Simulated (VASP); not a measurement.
# Zn2CdSe3 (I-4m2) in VASP: notebook

The runs below take Zn2CdSe3 through single point, relaxation of cell and atoms, with PBE.

All numbers are computed with VASP 6.6.1; they aren't measurements. Logs are shortened: lines on timing, memory, paths and dates and some standing lists are left out, and cuts for length are marked.

## Step 1: The cell of the first run

The structure is tetragonal, space group I-4m2 (No. 119). The conventional cell has a = 4.145 Å, b = 4.145 Å, c = 17.805 Å, α = 90.00°, β = 90.00°, γ = 90.00°. Within 3.3 Å of Zn (site symmetry 2mm) lie 4 Se at 2.49 to 2.50 Å. Within 3.5 Å of Cd (site symmetry -4m2) lie 4 Se at 2.66 Å. Se (site symmetry 2mm) has 2 Zn at 2.49 Å and 2 Cd at 2.66 Å within 3.3 Å. Within 3.3 Å of Se (site symmetry -4m2) lie 4 Zn at 2.50 Å.

## Step 2: Single point, PBE

Contents of INCAR:

```
PREC = Accurate
ENCUT = 520
EDIFF = 1E-6
ISMEAR = 0
SIGMA = 0.02
LREAL = F
LASPH = T
NELM = 80
ALGO = Normal
ISIF = 2
LWAVE = F
LCHARG = T
GGA = PE
LELF = T
LVHAR = T
NBANDS = 36
```

Contents of KPOINTS:

```
regular mesh
0
Gamma
  10 10 10
```

Contents of POSCAR:

```
Zn2CdSe3
1.0
   -2.0725097493      2.0725097493      8.9026315308
    2.0725097493     -2.0725097493      8.9026315308
    2.0725097493      2.0725097493     -8.9026315308
Zn Cd Se
2 1 3
Direct
    0.8284824642      0.8284824642      0.0000000000
    0.1715175358      0.1715175358      0.0000000000
    0.5000000000      0.5000000000      0.0000000000
    0.4063688667      0.9063688667      0.5000000000
    0.0936311333      0.5936311333      0.5000000000
    0.7500000000      0.2500000000      0.5000000000
```

Potentials or basis: VASP PAW PBE potentials, release 64 (Zn, Cd, Se).

Started as:

```bash
$ cat potpaw_PBE.64/Zn/POTCAR potpaw_PBE.64/Cd/POTCAR potpaw_PBE.64/Se/POTCAR > POTCAR
$ mpirun -np 1 vasp_std > vasp.out
```

OUTCAR:

```text
PREC = Accurate
   ENCUT = 520
   EDIFF = 1E-6
   ISMEAR = 0
   LREAL = F
   LASPH = T
   NELM = 80
   ISIF = 2
   GGA = PE

 ion  position               nearest neighbor table
   1  0.828  0.828  0.000-   4 2.49   4 2.49   6 2.50   6 2.50
   2  0.172  0.172  0.000-   5 2.49   5 2.49   6 2.50   6 2.50
   3  0.500  0.500  0.000-   5 2.66   4 2.66   5 2.66   4 2.66
   4  0.406  0.906  0.500-   1 2.49   1 2.49   3 2.66   3 2.66
   5  0.094  0.594  0.500-   2 2.49   2 2.49   3 2.66   3 2.66
   6  0.750  0.250  0.500-   1 2.50   2 2.50   1 2.50   2 2.50

  LATTYP: Found a body centered tetragonal cell.
 ALAT       =     4.1450194986
 C/A-ratio  =     4.2955800492

  Lattice vectors:

 A1 = (  -2.0725097493,   2.0725097493,   8.9026315308)
 A2 = (   2.0725097493,  -2.0725097493,   8.9026315308)
 A3 = (   2.0725097493,   2.0725097493,  -8.9026315308)

Analysis of symmetry for initial positions (statically):
=====================================================================
 Subroutine PRICEL returns:
 Original cell was already a primitive cell.

 Routine SETGRP: Setting up the symmetry group for a
 body centered tetragonal supercell.

 Subroutine GETGRP returns: Found  8 space group operations
 (whereof  8 operations were pure point group operations)
 out of a pool of 16 trial point group operations.

The static configuration has the point symmetry D_2d.

Analysis of symmetry for dynamics (positions and initial velocities):
=====================================================================
 Subroutine PRICEL returns:
 Original cell was already a primitive cell.

 Routine SETGRP: Setting up the symmetry group for a
 body centered tetragonal supercell.

 Subroutine GETGRP returns: Found  8 space group operations
 (whereof  8 operations were pure point group operations)
 out of a pool of 16 trial point group operations.

The dynamic configuration has the point symmetry D_2d.

 Subroutine INISYM returns: Found  8 space group operations
 (whereof  8 operations are pure point group operations),
 and found     1 'primitive' translations

----------------------------------------------------------------------------------------

                                     Primitive cell

  volume of cell :     152.9578

  direct lattice vectors                    reciprocal lattice vectors
    -2.072509749  2.072509749  8.902631531     0.000000000  0.241253389  0.056163169
     2.072509749 -2.072509749  8.902631531     0.241253389  0.000000000  0.056163169
     2.072509749  2.072509749 -8.902631531     0.241253389  0.241253389  0.000000000

  length of vectors
     9.372696597  9.372696597  9.372696597     0.247704459  0.247704459  0.341183814

  position of ions in fractional coordinates (direct lattice)
     0.828482464  0.828482464  0.000000000
     0.171517536  0.171517536  0.000000000
     0.500000000  0.500000000  0.000000000
     0.406368867  0.906368867  0.500000000
     0.093631133  0.593631133  0.500000000
     0.750000000  0.250000000  0.500000000

  ion indices of the primitive-cell ions
   primitive index   ion index
                 1           1
                 2           2
                 3           3
                 4           4
                 5           5
                 6           6

----------------------------------------------------------------------------------------

 KPOINTS: regular mesh

Automatic generation of k-mesh.
 Grid dimensions read from file:
 generate k-points for:   10   10   10

 Generating k-lattice:

  Cartesian coordinates                     Fractional coordinates (reciprocal lattice)
     0.000000000  0.024125339  0.005616317     0.100000000  0.000000000  0.000000000
     0.024125339  0.000000000  0.005616317     0.000000000  0.100000000  0.000000000
     0.024125339  0.024125339  0.000000000     0.000000000  0.000000000  0.100000000

  Length of vectors
     0.024770446  0.024770446  0.034118381

  Shift w.r.t. Gamma in fractional coordinates (k-lattice)
     0.000000000  0.000000000  0.000000000

 Subroutine IBZKPT returns following result:
 ===========================================

 Found    102 irreducible k-points:

 Following reciprocal coordinates:
            Coordinates               Weight
  0.000000  0.000000  0.000000      1.000000
  0.100000  0.000000 -0.000000      8.000000
  0.200000  0.000000 -0.000000      8.000000
  0.300000 -0.000000  0.000000      8.000000
  0.400000  0.000000 -0.000000      8.000000
  0.500000  0.000000  0.000000      4.000000
[... 16 lines left out ...]
  0.300000  0.300000  0.000000      8.000000
  0.400000  0.300000 -0.000000     16.000000
 [... further k-points ...]
   k-points           NKPTS =    102   k-points in BZ     NKDIM =    102   number of bands    NBANDS=     36
   number of dos      NEDOS =    301   number of ions     NIONS =      6
   total plane-waves  NPLWV = 343000
   dimension x,y,z NGX =    70 NGY =   70 NGZ =   70
   dimension x,y,z NGXF=   140 NGYF=  140 NGZF=  140
   ions per type =               2   1   3
   NGX,Y,Z   is equivalent  to a cutoff of  12.42, 12.42, 12.42 a.u.
   NGXF,Y,Z  is equivalent  to a cutoff of  24.83, 24.83, 24.83 a.u.
 SYSTEM =  unknown system
   PREC   = accura    normal or accurate (medium, high low for compatibility)
   ISTART =      0    job   : 0-new  1-cont  2-samecut
   ICHARG =      2    charge: 1-file 2-atom 10-const
   ISPIN  =      1    spin polarized calculation?
   LNONCOLLINEAR =      F non collinear calculations
   LSORBIT =      F    spin-orbit coupling
   LASPH  =      T    aspherical Exc in radial PAW
   ENCUT  =  520.0 eV  38.22 Ry    6.18 a.u.  17.43 17.43 17.43*2*pi/ulx,y,z
   NELM   =     80;   NELMIN=  2; NELMDL= -5     # of ELM steps
   EDIFF  = 0.1E-05   stopping-criterion for ELM
   LREAL  =      F    real-space projection
   EDIFFG = 0.1E-04   stopping-criterion for IOM
   NSW    =      0    number of steps for IOM
   IBRION =     -1    ionic relax: 0-MD 1-quasi-New 2-CG
   NFREE  =      0    steps in history (QN), initial steepest desc. (CG)
   ISIF   =      2    stress and relaxation
   ISYM   =      2    0-nonsym 1-usesym 2-fastsym
   POTIM  = 0.5000    time-step for ionic-motion
   TEBEG  =    0.0;   TEEND  =   0.0 temperature during run
   PSTRESS=    0.0 pullay stress
   NELECT =      54.0000    total number of electrons
   NUPDOWN=      -1.0000    fix difference up-down
   EMIN   =  10.00;   EMAX   =-10.00  energy-range for DOS
   EFERMI =   0.00;   METHOD = LEGACY
   ISMEAR =     0;   SIGMA  =   0.02  broadening in eV -4-tet -1-fermi 0-gaus
   EFERMI_NEDOS =   21; number of points for ismear=-14 and -15
   IALGO  =     38    algorithm
   IMIX   =      4    mixing-type and parameters
     AMIX     =   0.40;   BMIX     =  1.00
     AMIX_MAG =   1.60;   BMIX_MAG =  1.00
  volume/ion in A,a.u.               =      25.49       172.03
  Fermi-wavevector in a.u.,A,eV,Ry     =   1.157041  2.186491 18.214729  1.338745
  Thomas-Fermi vector in A             =   2.293656
   LORBIT       =      0    0 simple, 1 ext, 2 COOP (PROOUT), +10 PAW based schemes
   GGA     = PE    functional components
   LHFCALC =     F    Hartree Fock is set to
   AEXX    =    0.0000 exact exchange contribution
   IVDW    =     0    specifies the selected vdW correction
   LEPSILON=     F    determine dielectric tensor
   LRPA    =     F    only Hartree local field effects (RPA)
 non-spin polarized calculation
 Gauss-broadening in eV      SIGMA  =   0.02
  energy-cutoff  :      520.00
  volume of cell :      152.96
 maximum number of plane-waves:      4138
 NGX is ok and might be reduce to    70

 number of electron      53.9999996 magnetization

 Free energy of the ion-electron system (eV)
  ---------------------------------------------------
  ext. energy  EPLUGINS =         0.00000000
  ---------------------------------------------------
  free energy    TOTEN  =       -17.49552582 eV

  energy without entropy =      -17.49552582  energy(sigma->0) =      -17.49552582

 E-fermi :   1.1834     XC(G=0):  -8.9940

 val. band max:        1.0836193643   @ k =   0.0000   0.0000   0.0000
 cond. band min:       1.9039818656   @ k =   0.0000   0.0000   0.0000
 fundamental gap:      0.8203625013
 Fermi energy:         1.1833994176

 k-point     1 :       0.0000    0.0000    0.0000
  band No.  band energies     occupation
      1     -11.7548      2.00000
      2     -11.2217      2.00000
      3     -11.0662      2.00000
      4      -6.7057      2.00000
      5      -6.7057      2.00000
      6      -6.6702      2.00000
[... 28 lines left out ...]
     35       6.9425      0.00000
     36       8.8748      0.00000

 k-point     2 :       0.1000    0.0000   -0.0000
  band No.  band energies     occupation
      1     -11.7184      2.00000
      2     -11.2158      2.00000
      3     -11.0536      2.00000
      4      -6.7114      2.00000
      5      -6.7040      2.00000
      6      -6.6423      2.00000
[... 28 lines left out ...]
     35       7.1202      0.00000
     36       8.4801      0.00000

 k-point     3 :       0.2000    0.0000   -0.0000
  band No.  band energies     occupation
      1     -11.6160      2.00000
      2     -11.1971      2.00000
      3     -11.0290      2.00000
      4      -6.7076      2.00000
      5      -6.6995      2.00000
      6      -6.5868      2.00000
[... 28 lines left out ...]
     35       7.4900      0.00000
     36       7.9824      0.00000

 k-point     4 :       0.3000   -0.0000    0.0000
  band No.  band energies     occupation
      1     -11.4679      2.00000
      2     -11.1694      2.00000
      3     -11.0200      2.00000
      4      -6.6939      2.00000
      5      -6.6913      2.00000
      6      -6.5299      2.00000
[... 28 lines left out ...]
     35       7.7691      0.00000
     36       8.1494      0.00000

 k-point     5 :       0.4000    0.0000   -0.0000
  band No.  band energies     occupation
      1     -11.3067      2.00000
      2     -11.1467      2.00000
      3     -11.0505      2.00000
      4      -6.6892      2.00000
      5      -6.6721      2.00000
      6      -6.5181      2.00000
[... 655 lines left out ...]
 k-point    22 :      -0.2000    0.2000    0.0000
  band No.  band energies     occupation
      1     -11.4971      2.00000
      2     -11.1250      2.00000
      3     -11.0198      2.00000
      4      -6.6900      2.00000
      5      -6.6739      2.00000
      6      -6.5332      2.00000
[... 28 lines left out ...]
     35       7.4921      0.00000
     36       8.2537      0.00000

 k-point    23 :       0.3000    0.3000    0.0000
  band No.  band energies     occupation
      1     -11.2304      2.00000
      2     -11.0898      2.00000
      3     -10.9525      2.00000
      4      -6.6370      2.00000
      5      -6.6202      2.00000
      6      -6.5610      2.00000
[... 28 lines left out ...]
     35       7.9756      0.00000
     36       8.3643      0.00000

 k-point    24 :       0.4000    0.3000   -0.0000
  band No.  band energies     occupation
      1     -11.1145      2.00000
      2     -11.0404      2.00000
      3     -10.9638      2.00000
      4      -6.6133      2.00000
      5      -6.5945      2.00000
      6      -6.5724      2.00000
[... 28 lines left out ...]
     35       8.1056      0.00000
     36       8.8001      0.00000

 [... further k-points ...]

------------------------ aborting loop because EDIFF is reached ----------------------------------------

  FORCE on cell =-STRESS in cart. coord.  units (eV):
  Direction    XX          YY          ZZ          XY          YZ          ZX
  --------------------------------------------------------------------------------------
  -------------------------------------------------------------------------------------
  Total        0.2049208      0.2049208      0.2075446      0.0000000      0.0000000     -0.0000000
  in kB        2.1464715      2.1464715      2.1739544      0.0000000      0.0000000     -0.0000000
  external PRESSURE =       2.1556325 kB  Pullay stress =       0.0000000 kB

 VOLUME and BASIS-vectors are now :
 -----------------------------------------------------------------------------
  energy-cutoff  :      520.00
  volume of cell :      152.96
      direct lattice vectors                 reciprocal lattice vectors
    -2.072509749  2.072509749  8.902631531     0.000000000  0.241253389  0.056163169
     2.072509749 -2.072509749  8.902631531     0.241253389  0.000000000  0.056163169
     2.072509749  2.072509749 -8.902631531     0.241253389  0.241253389  0.000000000

 POSITION                                       TOTAL-FORCE (eV/Angst)
 -----------------------------------------------------------------------------------
      0.00000      0.00000     14.75135        -0.000000      0.000000      0.001113
      0.00000      0.00000      3.05391        -0.000000      0.000000     -0.001113
      0.00000      0.00000      8.90263        -0.000000      0.000000     -0.000000
      2.07251      0.00000      7.23550         0.000000     -0.000000     -0.012796
      2.07251      0.00000      1.66713         0.000000     -0.000000      0.012796
      0.00000      2.07251      4.45132        -0.000000      0.000000      0.000000
 -----------------------------------------------------------------------------------
    total drift:                               -0.000002      0.000002     -0.000000

  FREE ENERGIE OF THE ION-ELECTRON SYSTEM (eV)
  ---------------------------------------------------
  free  energy   TOTEN  =       -17.4955258184 eV

  energy  without entropy=      -17.4955258184  energy(sigma->0) =      -17.49552582
```

Run time: 74 min. Hardware: 1 thread of Intel Xeon 8259CL, shared host; peak memory 1 GiB.

Results:

```yaml
Free_energy: -17.4955 eV
Pressure: 0.2 GPa
Largest_force: 0.013 eV/Å
Band_gap_on_the_k_mesh: 0.82 eV
```

Forces in eV/Å, atoms in the order of the input:
```
Zn   0.000  0.000  0.001
Zn   0.000  0.000 -0.001
Cd   0.000  0.000  0.000
Se   0.000  0.000 -0.013
Se   0.000  0.000  0.013
Se   0.000  0.000  0.000
```

Levels at points of the mesh, in eV from the valence-band top:
```tsv
k point	band 23	band 24	band 25	band 26	band 27	band 28	band 29	band 30	band 31	band 32
(0.00, 0.00, 0.00)	-1.37	-1.37	-0.11	0.00	0.00	0.82	3.41	3.43	3.74	4.06
(0.50, 0.00, 0.00)	-1.74	-0.97	-0.95	-0.81	-0.51	2.34	3.37	3.52	5.61	6.16
(0.50, 0.50, 0.00)	-2.28	-2.28	-2.25	-1.95	-1.94	3.08	3.44	4.32	4.49	4.55
(0.50, 0.50, 0.50)	-1.85	-0.75	-0.75	-0.45	-0.45	2.64	2.73	3.24	3.48	4.77
```

A k mesh can miss the band edges.

## Step 3: Single point, PBE

This run uses another cell than the first one, of 23.01 Å³/atom.

Contents of INCAR:

```
SYSTEM = Zn2CdSe3
PREC = Accurate
ENCUT = 520
EDIFF = 1E-6
ISMEAR = 0
SIGMA = 0.1
LREAL = .FALSE.
LASPH = .TRUE.
NELM = 80
ALGO = Normal
ISIF = 2
LWAVE = .FALSE.
LCHARG = .TRUE.
GGA = PE
LELF = .TRUE.
LVHAR = .TRUE.
NBANDS = 36
```

Contents of KPOINTS:

```
Automatic mesh
0
G
  6 6 6
  0 0 0
```

Contents of POSCAR:

```
Zn2CdSe3
1.0
   -2.0113301300      2.0113301300      8.5333510600
    2.0113301300     -2.0113301300      8.5333510600
    2.0113301300      2.0113301300     -8.5333510600
Zn Cd Se
2 1 3
Direct
    0.8333333300      0.8333333300      0.0000000000
    0.1666666700      0.1666666700      0.0000000000
    0.5000000000      0.5000000000      0.0000000000
    0.4166666700      0.9166666700      0.5000000000
    0.0833333300      0.5833333300      0.5000000000
    0.7500000000      0.2500000000      0.5000000000
```

Potentials or basis: VASP PAW PBE potentials, release 64 (Zn, Cd, Se).

Started as:

```bash
$ cat potpaw_PBE.64/Zn/POTCAR potpaw_PBE.64/Cd/POTCAR potpaw_PBE.64/Se/POTCAR > POTCAR
$ mpirun -np 1 vasp_std > vasp.out
```

Run time: 4.7 min. Hardware: 1 thread of Intel Xeon 6975P-C (Granite Rapids), shared host; peak memory 0.76 GiB.

It converged, with:

```
Free energy            : -16.8348 eV
Pressure               : 8.2 GPa
Largest force          : 1.856 eV/Å
Band gap on the k mesh : 1.15 eV
```

Forces on the atoms (eV/Å):
```
Zn   0.000  0.000 -0.063
Zn   0.000  0.000  0.063
Cd   0.000  0.000  0.000
Se   0.000  0.000 -1.856
Se   0.000  0.000  1.856
Se   0.000  0.000  0.000
```

Stress tensor (GPa, compression positive):
```
8.26 0.00 0.00
0.00 8.26 0.00
0.00 0.00 8.17
```

Levels at points of the mesh, in eV from the valence-band top:
```
           k point  band 25  band 26  band 27  band 28  band 29  band 30
(0.00, 0.00, 0.00)    -0.01     0.00     0.00     1.15     3.32     3.37
(0.50, 0.00, 0.00)    -1.01    -0.94    -0.82     2.48     3.57     3.99
(0.50, 0.50, 0.00)    -2.70    -2.32    -2.32     2.89     3.50     4.30
(0.50, 0.50, 0.50)    -0.86    -0.61    -0.61     2.87     3.07     3.11
```

Caveat: the cell stands under pressure; forces of over 1 eV/Å act on the atoms, so gaps and moduli don't describe the material at rest. A k mesh can miss the band edges.

(Part 1 of 2 ends here.)
